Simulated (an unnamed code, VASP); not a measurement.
# Two plane-wave programs on VAu

INCAR

```
PREC = Accurate ; ENCUT = 520
EDIFF = 1E-7 ; ISMEAR = 0
SIGMA = 0.05 ; LREAL = False
LASPH = True ; NELM = 150
ALGO = Normal ; ISIF = 2
LWAVE = False ; LCHARG = False
ISPIN = 2 ; MAGMOM = 0.05 0
LORBIT = 11 ; LMAXMIX = 4
GGA = PS ; NBANDS = 23
```

Contents of KPOINTS:

```
Automatic mesh
0
Gamma
  14 14 14
```

File POSCAR:

```
VAu
1.0
    1.3802760729      0.7969027622      4.5685450492
   -1.3802760729      0.7969027622      4.5685450492
    0.0000000000     -1.5938055245      4.5685450492
V Au
1 1
Direct
    0.5058370152      0.5058370152      0.5058370152
    0.0000000000      0.0000000000      0.0000000000
```

Input for the unnamed code:

```yaml
crystal:
  lattice:
    - [1.3802760729, 0.7969027622, 4.5685450492]
    - [-1.3802760729, 0.7969027622, 4.5685450492]
    - [0.0, -1.5938055245, 4.5685450492]
  atoms:
    - { symbol: V, position: [0.5058370152, 0.5058370152, 0.5058370152], spin: 0.05 }
    - { symbol: Au, position: [0.0, 0.0, 0.0] }
basis:
  ecutwfc: 420
  ecutrho_ratio: 4
kpoints:
  mp_grid: { grid: [14, 14, 14] }
hamiltonian:
  xc: pbesol
scf:
  occupations: { method: gaussian, width: 0.05 }
  lower_state_search: "off"
output:
  forces: true
  stress: true
  eigenvalues: true
  populations: true
  write_density: true
  write_potential: true
  elf: true
  volumetric_format: npy
magnetization:
  spin_polarized: true
checkpoint:
  read: start.run
  write: ck
  compress: false
  write_wavefunctions: false
  write_every: 100000
```

Alike in both runs: task single point; functional PBEsol; k mesh 14 × 14 × 14; occupations gaussian, width 0.05 eV; collinear spin.

|  | VASP | unnamed code |
| --- | --- | --- |
| version | VASP 6.6.1 | unnamed code |
| potentials or method | VASP PAW PBE potentials, release 64 (V_sv, Au), cutoff 520 eV | scalar-relativistic, plane waves, PAW |
| valence electrons in the cell | 24 | 32 |

The unnamed code gave:

```
gap on the k mesh at the Fermi level (eV)                     : none
pressure (GPa)                                                : 0.6
traceless stress, the component that is largest in VASP (GPa) : 0.24
rms of the force components (eV/Å)                            : 0.348
net moment per atom (μB)                                      : 0.00
```

Task: What did VASP give for the same quantities?

Result: gap on the k mesh at the Fermi level (eV): none; pressure (GPa): 0.5; traceless stress, the component that is largest in VASP (GPa): 0.31; rms of the force components (eV/Å): 0.348; net moment per atom (μB): 0.00.

VASP's potentials were made for PBE, not for PBEsol. Atom by atom the forces differ by 0.000 eV/Å (rms over components). A gap of «none» marks a metal or a gap that the smearing closes. VASP's potentials hold 24 valence electrons a cell and the unnamed code's 32, so a difference there can come from the potentials and not from the codes. The unnamed code's warnings: seeded moment not kept.

Spin-orbit coupling is off throughout.

Cost of the runs:

|  | unnamed code | VASP |
| --- | --- | --- |
| wall time | 30 s | not given |
| run on | 4 threads | 1 core |
| processor | Arm Neoverse N1 | Intel Xeon Platinum 8259CL (Skylake/Cascade Lake) |
| launch command | `dft run input.yaml --threads 4 --pin off --max-ram 4096MiB --backend cpu --events-out ev --progress --plain --runs-dir out` | `mpirun -np 1 vasp_std > vasp.out` |

Each time is that of a single run on a host shared with other jobs, which can slow it. A time includes anything else that the run computed. The unnamed code was a development build.
